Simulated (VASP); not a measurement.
Wanted: the native input for a VASP 6.6.1 run.

* Task: single point
* Functional: LDA
* Potentials or basis: VASP PAW LDA potentials, release 64 (Zn)
* Cutoff: 520 eV
* k mesh: 30 × 30 × 30
* Occupations: gaussian, width 0.15 eV
* Spin: no spin polarisation
* Dipole correction: no
* Further INCAR settings: ALGO = Fast; EDIFF = 1e-06; NBANDS = 12

The structure of Zn lies in POSCAR:

```
Zn
1.0
   -1.8510481791      1.5247235761      1.5247235761
    1.5247235761     -1.8510481791      1.5247235761
    1.5247235761      1.5247235761     -1.8510481791
Zn
1
Direct
    0.0000000000      0.0000000000      0.0000000000
```

This cell differs from its parent crystal: ratio of the length along [111] to the lengths across it x 0.71, volume and fractional coordinates fixed.

One way to write it, as run:

INCAR

```
PREC = Accurate
ENCUT = 520
EDIFF = 1E-6
ISMEAR = 0
SIGMA = 0.15
LREAL = False
LASPH = True
NELM = 60
ALGO = Fast
ISIF = 2
LWAVE = False
LCHARG = True
LELF = True
LVHAR = True
NBANDS = 12
```

KPOINTS

```
Automatic mesh
0
Gamma
  30 30 30
```

Potentials or basis: VASP PAW LDA potentials, release 64 (Zn).

Run with:

```bash
$ cat potpaw_LDA.64/Zn/POTCAR > POTCAR
$ mpirun -np 1 vasp_std > vasp.out
```

It gave:

The pressure is 27.0 GPa and the band gap on the k mesh is zero (bands 6 and 7 overlap by 6.47 eV).

Caveat: the cell stands under pressure.

Wall time 2.2 min on 1 thread of Intel(R) Xeon(R) 6975P-C (Granite Rapids), on a shared host, peak memory 0.48 GiB.
